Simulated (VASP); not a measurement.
# CsCaH3 (P4/mmm) in VASP: further runs

Runs on CsCaH3. Level: LDA. Tasks: single point.

Everything below comes from runs of VASP 6.6.1. Logs are shortened: lines on timing, memory, paths and dates and some standing lists are left out, and cuts for length are marked.

### Step 1. The cell of the first run

The structure is tetragonal, space group P4/mmm (No. 123). Conventional cell: a = 4.349 Å, b = 4.349 Å, c = 5.218 Å, α = 90.00°, β = 90.00°, γ = 90.00°. Within 4.1 Å of Cs (site symmetry 4/mmm) lie 12 H at 3.07 to 3.40 Å and 8 Ca at 4.03 Å. Ca (site symmetry 4/mmm) has 6 H at 2.17 to 2.61 Å within 2.9 Å. Within 2.9 Å of H (site symmetry mmm) lie 2 Ca at 2.17 Å. Within 3.4 Å of H (site symmetry 4/mmm) lie 2 Ca at 2.61 Å and 4 Cs at 3.07 Å and 8 H at 3.40 Å.

### Step 2. Single point, LDA

Input file INCAR:

```
SYSTEM = CsCaH3
PREC     = Accurate       ! precision mode
ENCUT    = 520            ! plane-wave cutoff, eV
EDIFF    = 1E-6           ! SCF threshold, eV
ISMEAR   = 0              ! smearing method
SIGMA    = 0.05           ! smearing width, eV
LREAL    = .False.        ! projectors in reciprocal space
LASPH    = .True.         ! aspherical terms in the spheres
NELM     = 80             ! most SCF steps
ALGO     = Normal         ! electronic algorithm
ISIF     = 2              ! what is computed and relaxed
LWAVE    = .False.        ! write WAVECAR
LCHARG   = .False.        ! write CHGCAR
NBANDS   = 19             ! bands
```

Input file KPOINTS:

```
regular mesh
0
Gamma
  6 6 6
  0 0 0
```

Input file POSCAR:

```
CsCaH3
1.0
    4.3487025222      0.0000000000      0.0000000000
    0.0000000000      4.3487025222      0.0000000000
    0.0000000000      0.0000000000      5.2184430266
Cs Ca H
1 1 3
Direct
    0.0000000000      0.0000000000      0.0000000000
    0.5000000000      0.5000000000      0.5000000000
    0.5000000000      0.0000000000      0.5000000000
    0.0000000000      0.5000000000      0.5000000000
    0.5000000000      0.5000000000      0.0000000000
```

Potentials or basis: VASP PAW LDA potentials, release 64 (Cs_sv, Ca_sv, H).

Started as:

```sh
> cat potpaw_LDA.64/Cs_sv/POTCAR potpaw_LDA.64/Ca_sv/POTCAR potpaw_LDA.64/H/POTCAR > POTCAR
> mpirun -np 1 vasp_std > vasp.out
```

OUTCAR:

```text
SYSTEM = CsCaH3
   PREC = Accurate
   ENCUT = 520
   EDIFF = 1E-6
   ISMEAR = 0
   LREAL = .False.
   LASPH = .True.
   NELM = 80
   ISIF = 2

 ion  position               nearest neighbor table
   1  0.000  0.000  0.000-
   2  0.500  0.500  0.500-
   3  0.500  0.000  0.500-
   4  0.000  0.500  0.500-
   5  0.500  0.500  0.000-

  LATTYP: Found a simple tetragonal cell.
 ALAT       =     4.3487025222
 C/A-ratio  =     1.2000000000

  Lattice vectors:

 A1 = (   4.3487025222,   0.0000000000,   0.0000000000)
 A2 = (   0.0000000000,   4.3487025222,   0.0000000000)
 A3 = (   0.0000000000,   0.0000000000,   5.2184430266)

Analysis of symmetry for initial positions (statically):
=====================================================================
 Subroutine PRICEL returns:
 Original cell was already a primitive cell.

 Routine SETGRP: Setting up the symmetry group for a
 simple tetragonal supercell.

 Subroutine GETGRP returns: Found 16 space group operations
 (whereof 16 operations were pure point group operations)
 out of a pool of 16 trial point group operations.

The static configuration has the point symmetry D_4h.

Analysis of symmetry for dynamics (positions and initial velocities):
=====================================================================
 Subroutine PRICEL returns:
 Original cell was already a primitive cell.

 Routine SETGRP: Setting up the symmetry group for a
 simple tetragonal supercell.

 Subroutine GETGRP returns: Found 16 space group operations
 (whereof 16 operations were pure point group operations)
 out of a pool of 16 trial point group operations.

The dynamic configuration has the point symmetry D_4h.

 Subroutine INISYM returns: Found 16 space group operations
 (whereof 16 operations are pure point group operations),
 and found     1 'primitive' translations

----------------------------------------------------------------------------------------

                                     Primitive cell

  volume of cell :      98.6871

  direct lattice vectors                    reciprocal lattice vectors
     4.348702522  0.000000000  0.000000000     0.229953646  0.000000000  0.000000000
     0.000000000  4.348702522  0.000000000     0.000000000  0.229953646  0.000000000
     0.000000000  0.000000000  5.218443027     0.000000000  0.000000000  0.191628038

  length of vectors
     4.348702522  4.348702522  5.218443027     0.229953646  0.229953646  0.191628038

  position of ions in fractional coordinates (direct lattice)
     0.000000000  0.000000000  0.000000000
     0.500000000  0.500000000  0.500000000
     0.500000000  0.000000000  0.500000000
     0.000000000  0.500000000  0.500000000
     0.500000000  0.500000000  0.000000000

  ion indices of the primitive-cell ions
   primitive index   ion index
                 1           1
                 2           2
                 3           3
                 4           4
                 5           5

----------------------------------------------------------------------------------------

 KPOINTS: regular mesh

Automatic generation of k-mesh.
 Grid dimensions read from file:
 generate k-points for:    6    6    6

 Generating k-lattice:

  Cartesian coordinates                     Fractional coordinates (reciprocal lattice)
     0.038325608  0.000000000  0.000000000     0.166666667  0.000000000  0.000000000
     0.000000000  0.038325608  0.000000000     0.000000000  0.166666667  0.000000000
     0.000000000  0.000000000  0.031938006     0.000000000  0.000000000  0.166666667

  Length of vectors
     0.038325608  0.038325608  0.031938006

  Shift w.r.t. Gamma in fractional coordinates (k-lattice)
     0.000000000  0.000000000  0.000000000

 Subroutine IBZKPT returns following result:
 ===========================================

 Found     40 irreducible k-points:

 Following reciprocal coordinates:
            Coordinates               Weight
  0.000000  0.000000  0.000000      1.000000
  0.166667  0.000000  0.000000      4.000000
  0.333333  0.000000  0.000000      4.000000
  0.500000  0.000000  0.000000      2.000000
  0.166667  0.166667  0.000000      4.000000
  0.333333  0.166667  0.000000      8.000000
[... 16 lines left out ...]
  0.333333  0.000000  0.333333      8.000000
  0.500000  0.000000  0.333333      4.000000
 [... further k-points ...]
   k-points           NKPTS =     40   k-points in BZ     NKDIM =     40   number of bands    NBANDS=     19
   number of dos      NEDOS =    301   number of ions     NIONS =      5
   total plane-waves  NPLWV =  40960
   dimension x,y,z NGX =    32 NGY =   32 NGZ =   40
   dimension x,y,z NGXF=    64 NGYF=   64 NGZF=   80
   ions per type =               1   1   3
   NGX,Y,Z   is equivalent  to a cutoff of  12.23, 12.23, 12.74 a.u.
   NGXF,Y,Z  is equivalent  to a cutoff of  24.47, 24.47, 25.49 a.u.
 SYSTEM =  CsCaH3
   PREC   = accura    normal or accurate (medium, high low for compatibility)
   ISTART =      0    job   : 0-new  1-cont  2-samecut
   ICHARG =      2    charge: 1-file 2-atom 10-const
   ISPIN  =      1    spin polarized calculation?
   LNONCOLLINEAR =      F non collinear calculations
   LSORBIT =      F    spin-orbit coupling
   LASPH  =      T    aspherical Exc in radial PAW
   ENCUT  =  520.0 eV  38.22 Ry    6.18 a.u.   8.09  8.09  9.70*2*pi/ulx,y,z
   NELM   =     80;   NELMIN=  2; NELMDL= -5     # of ELM steps
   EDIFF  = 0.1E-05   stopping-criterion for ELM
   LREAL  =      F    real-space projection
   EDIFFG = 0.1E-04   stopping-criterion for IOM
   NSW    =      0    number of steps for IOM
   IBRION =     -1    ionic relax: 0-MD 1-quasi-New 2-CG
   NFREE  =      0    steps in history (QN), initial steepest desc. (CG)
   ISIF   =      2    stress and relaxation
   ISYM   =      2    0-nonsym 1-usesym 2-fastsym
   POTIM  = 0.5000    time-step for ionic-motion
   TEBEG  =    0.0;   TEEND  =   0.0 temperature during run
   PSTRESS=    0.0 pullay stress
   NELECT =      22.0000    total number of electrons
   NUPDOWN=      -1.0000    fix difference up-down
   EMIN   =  10.00;   EMAX   =-10.00  energy-range for DOS
   EFERMI =   0.00;   METHOD = LEGACY
   ISMEAR =     0;   SIGMA  =   0.05  broadening in eV -4-tet -1-fermi 0-gaus
   EFERMI_NEDOS =   21; number of points for ismear=-14 and -15
   IALGO  =     38    algorithm
   IMIX   =      4    mixing-type and parameters
     AMIX     =   0.40;   BMIX     =  1.00
     AMIX_MAG =   1.60;   BMIX_MAG =  1.00
  volume/ion in A,a.u.               =      19.74       133.19
  Fermi-wavevector in a.u.,A,eV,Ry     =   0.992649  1.875834 13.406522  0.985352
  Thomas-Fermi vector in A             =   2.124475
   LORBIT       =      0    0 simple, 1 ext, 2 COOP (PROOUT), +10 PAW based schemes
   GGA     = CA    functional components
   LHFCALC =     F    Hartree Fock is set to
   AEXX    =    0.0000 exact exchange contribution
   IVDW    =     0    specifies the selected vdW correction
   LEPSILON=     F    determine dielectric tensor
   LRPA    =     F    only Hartree local field effects (RPA)
 non-spin polarized calculation
 Gauss-broadening in eV      SIGMA  =   0.05
  energy-cutoff  :      520.00
  volume of cell :       98.69
 maximum number of plane-waves:      2696
   NGX = 17   NGY = 17   NGZ = 19

 number of electron      22.0000000 magnetization

 Free energy of the ion-electron system (eV)
  ---------------------------------------------------
  ext. energy  EPLUGINS =         0.00000000
  ---------------------------------------------------
  free energy    TOTEN  =       -15.65726625 eV

  energy without entropy =      -15.65726625  energy(sigma->0) =      -15.65726625

 E-fermi :   0.1522     XC(G=0):  -8.3757

 val. band max:       -0.2100419904   @ k =   0.5000   0.0000   0.5000
 cond. band min:       2.1956431909   @ k =   0.5000   0.5000   0.0000
 fundamental gap:      2.4056851813
 Fermi energy:         0.1522169909

 k-point     1 :       0.0000    0.0000    0.0000
  band No.  band energies     occupation
      1     -39.0042      2.00000
      2     -20.6934      2.00000
      3     -20.3872      2.00000
      4     -20.2807      2.00000
      5     -20.2807      2.00000
      6      -7.5715      2.00000
[... 11 lines left out ...]
     18       7.3814      0.00000
     19       7.3814      0.00000

 k-point     2 :       0.1667    0.0000    0.0000
  band No.  band energies     occupation
      1     -39.0038      2.00000
      2     -20.6865      2.00000
      3     -20.3865      2.00000
      4     -20.2895      2.00000
      5     -20.2801      2.00000
      6      -7.5543      2.00000
[... 11 lines left out ...]
     18       6.6593      0.00000
     19       6.7006      0.00000

 k-point     3 :       0.3333    0.0000    0.0000
  band No.  band energies     occupation
      1     -39.0028      2.00000
      2     -20.6738      2.00000
      3     -20.3850      2.00000
      4     -20.3055      2.00000
      5     -20.2788      2.00000
      6      -7.8956      2.00000
[... 11 lines left out ...]
     18       5.7657      0.00000
     19       6.9849      0.00000

 k-point     4 :       0.5000    0.0000    0.0000
  band No.  band energies     occupation
      1     -39.0023      2.00000
      2     -20.6681      2.00000
      3     -20.3842      2.00000
      4     -20.3126      2.00000
      5     -20.2781      2.00000
      6      -8.0654      2.00000
[... 407 lines left out ...]
     18       6.4111      0.00000
     19       6.8444      0.00000

 k-point    23 :       0.3333    0.0000    0.3333
  band No.  band energies     occupation
      1     -39.0027      2.00000
      2     -20.6662      2.00000
      3     -20.3834      2.00000
      4     -20.3158      2.00000
      5     -20.2786      2.00000
      6      -7.8451      2.00000
[... 11 lines left out ...]
     18       6.9142      0.00000
     19       7.2432      0.00000

 k-point    24 :       0.5000    0.0000    0.3333
  band No.  band energies     occupation
      1     -39.0023      2.00000
      2     -20.6509      2.00000
      3     -20.3888      2.00000
      4     -20.3275      2.00000
      5     -20.2780      2.00000
      6      -8.0028      2.00000
[... 11 lines left out ...]
     18       7.0959      0.00000
     19       7.1752      0.00000

 [... further k-points ...]

------------------------ aborting loop because EDIFF is reached ----------------------------------------

  FORCE on cell =-STRESS in cart. coord.  units (eV):
  Direction    XX          YY          ZZ          XY          YZ          ZX
  --------------------------------------------------------------------------------------
  -------------------------------------------------------------------------------------
  Total        0.3906241      0.3906241     -3.2792371      0.0000000      0.0000000      0.0000000
  in kB        6.3417522      6.3417522    -53.2381624      0.0000000      0.0000000      0.0000000
  external PRESSURE =     -13.5182194 kB  Pullay stress =       0.0000000 kB

 VOLUME and BASIS-vectors are now :
 -----------------------------------------------------------------------------
  energy-cutoff  :      520.00
  volume of cell :       98.69
      direct lattice vectors                 reciprocal lattice vectors
     4.348702522  0.000000000  0.000000000     0.229953646  0.000000000  0.000000000
     0.000000000  4.348702522  0.000000000     0.000000000  0.229953646  0.000000000
     0.000000000  0.000000000  5.218443027     0.000000000  0.000000000  0.191628038

 POSITION                                       TOTAL-FORCE (eV/Angst)
 -----------------------------------------------------------------------------------
      0.00000      0.00000      0.00000         0.000000      0.000000      0.000000
      2.17435      2.17435      2.60922         0.000000      0.000000      0.000000
      2.17435      0.00000      2.60922         0.000000      0.000000      0.000000
      0.00000      2.17435      2.60922         0.000000      0.000000      0.000000
      2.17435      2.17435      0.00000         0.000000      0.000000      0.000000
 -----------------------------------------------------------------------------------
    total drift:                                0.000000      0.000000     -0.000000

  FREE ENERGIE OF THE ION-ELECTRON SYSTEM (eV)
  ---------------------------------------------------
  free  energy   TOTEN  =       -15.6572662512 eV

  energy  without entropy=      -15.6572662512  energy(sigma->0) =      -15.65726625
```

It took 20 s on 1 thread of Intel Xeon 8481C, shared host; peak memory 0.22 GiB.

Results:

| Item | Value |
| --- | --- |
| Free energy | -15.6573 eV |
| Pressure | -1.4 GPa |
| Band gap on the k mesh | 2.41 eV (least direct gap 2.56 eV) |

Caveat: the stress differs along the axes, from -5 to 1 GPa; spin-orbit coupling is left out, which moves the levels of the heavy elements. A k mesh can miss the band edges.

### Step 3. Single point, LDA

Input file INCAR:

```
SYSTEM = CsCaH3
PREC = Accurate
ENCUT = 520
EDIFF = 1E-7
ISMEAR = 0
SIGMA = 0.05
LREAL = .FALSE.
LASPH = .TRUE.
NELM = 80
ALGO = Normal
ISIF = 2
LWAVE = .FALSE.
LCHARG = .FALSE.
NBANDS = 19
```

Input file KPOINTS:

```
regular mesh
0
G
  6 6 6
  0 0 0
```

POSCAR, as its differences from that of step 2:

```diff
@@ -2,5 +2,5 @@
 1.0
-    4.3487025222      0.0000000000      0.0000000000
-    0.0000000000      4.3487025222      0.0000000000
-    0.0000000000      0.0000000000      5.2184430266
+    5.0202103499      0.0000000000      0.0000000000
+    0.0000000000      5.0202103499      0.0000000000
+    0.0000000000      0.0000000000      3.9157640730
 Cs Ca H
```

Potentials or basis: VASP PAW LDA potentials, release 64 (Cs_sv, Ca_sv, H).

Started as:

```sh
> cat potpaw_LDA.64/Cs_sv/POTCAR potpaw_LDA.64/Ca_sv/POTCAR potpaw_LDA.64/H/POTCAR > POTCAR
> mpirun -np 1 vasp_std > vasp.out
```

OUTCAR:

```text
SYSTEM = CsCaH3
   PREC = Accurate
   ENCUT = 520
   EDIFF = 1E-7
   ISMEAR = 0
   LREAL = .FALSE.
   LASPH = .TRUE.
   NELM = 80
   ISIF = 2

 ion  position               nearest neighbor table
   1  0.000  0.000  0.000-
   2  0.500  0.500  0.500-   5 1.96   5 1.96
   3  0.500  0.000  0.500-
   4  0.000  0.500  0.500-
   5  0.500  0.500  0.000-   2 1.96   2 1.96

  LATTYP: Found a simple tetragonal cell.
 ALAT       =     5.0202103499
 C/A-ratio  =     0.7800000000

  Lattice vectors:

 A1 = (   5.0202103499,   0.0000000000,   0.0000000000)
 A2 = (   0.0000000000,   5.0202103499,   0.0000000000)
 A3 = (   0.0000000000,   0.0000000000,   3.9157640730)

Analysis of symmetry for initial positions (statically):
=====================================================================
 Subroutine PRICEL returns:
 Original cell was already a primitive cell.

 Routine SETGRP: Setting up the symmetry group for a
 simple tetragonal supercell.
[... 171 lines left out ...]

  energy without entropy =      -15.34313523  energy(sigma->0) =      -15.34313523

 E-fermi :   0.0123     XC(G=0):  -8.3716

 val. band max:       -0.2860995827   @ k =   0.5000   0.0000   0.5000
 cond. band min:       2.2565523695   @ k =   0.5000   0.0000   0.5000
 fundamental gap:      2.5426519522
 Fermi energy:         0.0123174214

 k-point     1 :       0.0000    0.0000    0.0000
  band No.  band energies     occupation
      1     -38.9584      2.00000
      2     -20.7781      2.00000
      3     -20.3085      2.00000
      4     -20.3085      2.00000
      5     -20.1993      2.00000
      6      -7.5860      2.00000
[... 505 lines left out ...]
      6      -8.0454      2.00000
[... 11 lines left out ...]
     18       6.8572      0.00000
     19       7.4235      0.00000

 [... further k-points ...]

------------------------ aborting loop because EDIFF is reached ----------------------------------------

  FORCE on cell =-STRESS in cart. coord.  units (eV):
  Direction    XX          YY          ZZ          XY          YZ          ZX
  --------------------------------------------------------------------------------------
  -------------------------------------------------------------------------------------
  Total       -2.7081713     -2.7081713      4.5474931      0.0000000      0.0000000      0.0000000
  in kB      -43.9669535    -43.9669535     73.8282001      0.0000000      0.0000000      0.0000000
  external PRESSURE =      -4.7019023 kB  Pullay stress =       0.0000000 kB

 VOLUME and BASIS-vectors are now :
 -----------------------------------------------------------------------------
  energy-cutoff  :      520.00
  volume of cell :       98.69
      direct lattice vectors                 reciprocal lattice vectors
     5.020210350  0.000000000  0.000000000     0.199194841  0.000000000  0.000000000
     0.000000000  5.020210350  0.000000000     0.000000000  0.199194841  0.000000000
     0.000000000  0.000000000  3.915764073     0.000000000  0.000000000  0.255378001

 POSITION                                       TOTAL-FORCE (eV/Angst)
 -----------------------------------------------------------------------------------
      0.00000      0.00000      0.00000         0.000000      0.000000      0.000000
      2.51011      2.51011      1.95788         0.000000      0.000000      0.000000
      2.51011      0.00000      1.95788         0.000000      0.000000      0.000000
      0.00000      2.51011      1.95788         0.000000      0.000000      0.000000
      2.51011      2.51011      0.00000         0.000000      0.000000      0.000000
 -----------------------------------------------------------------------------------
    total drift:                               -0.000000      0.000000     -0.000000

  FREE ENERGIE OF THE ION-ELECTRON SYSTEM (eV)
  ---------------------------------------------------
  free  energy   TOTEN  =       -15.3431352252 eV

  energy  without entropy=      -15.3431352252  energy(sigma->0) =      -15.34313523
```

OSZICAR:

```text
N       E                     dE             d eps       ncg     rms          rms(c)
DAV:   1     0.139873092793E+03    0.13987E+03   -0.10193E+04  1520   0.102E+03
DAV:   2    -0.649754198195E+01   -0.14637E+03   -0.14171E+03  1841   0.244E+02
DAV:   3    -0.165861917199E+02   -0.10089E+02   -0.10050E+02  2504   0.555E+01
DAV:   4    -0.170302294359E+02   -0.44404E+00   -0.44369E+00  2233   0.832E+00
DAV:   5    -0.170392884516E+02   -0.90590E-02   -0.90575E-02  2180   0.103E+00    0.673E+00
DAV:   6    -0.157286792389E+02    0.13106E+01   -0.11718E+00  1707   0.432E+00    0.333E+00
DAV:   7    -0.153361703355E+02    0.39251E+00   -0.17009E+00  1814   0.470E+00    0.785E-01
DAV:   8    -0.153473143207E+02   -0.11144E-01   -0.17634E-01  1788   0.186E+00    0.300E-01
DAV:   9    -0.153431266613E+02    0.41877E-02   -0.15957E-02  1999   0.532E-01    0.881E-02
DAV:  10    -0.153431662766E+02   -0.39615E-04   -0.19151E-03  2091   0.221E-01    0.331E-02
DAV:  11    -0.153431508587E+02    0.15418E-04   -0.67618E-05  2142   0.504E-02    0.159E-02
DAV:  12    -0.153431354998E+02    0.15359E-04   -0.40149E-05  2178   0.340E-02    0.440E-03
DAV:  13    -0.153431352652E+02    0.23462E-06   -0.80839E-06  2119   0.131E-02    0.187E-03
DAV:  14    -0.153431352252E+02    0.39984E-07   -0.45605E-07  1645   0.383E-03
   1 F= -.15343135E+02 E0= -.15343135E+02  d E =-.884976E-19
```

Run time: 54 s. Hardware: 1 thread of Intel Xeon 8481C, shared host; peak memory 0.23 GiB.

Results:

```yaml
Free_energy: -15.3431 eV
Pressure: -0.5 GPa
Band_gap_on_the_k_mesh: 2.54 eV
```

Caveat: the stress differs along the axes, from -4 to 7 GPa; spin-orbit coupling is left out, which moves the levels of the heavy elements. A k mesh can miss the band edges.
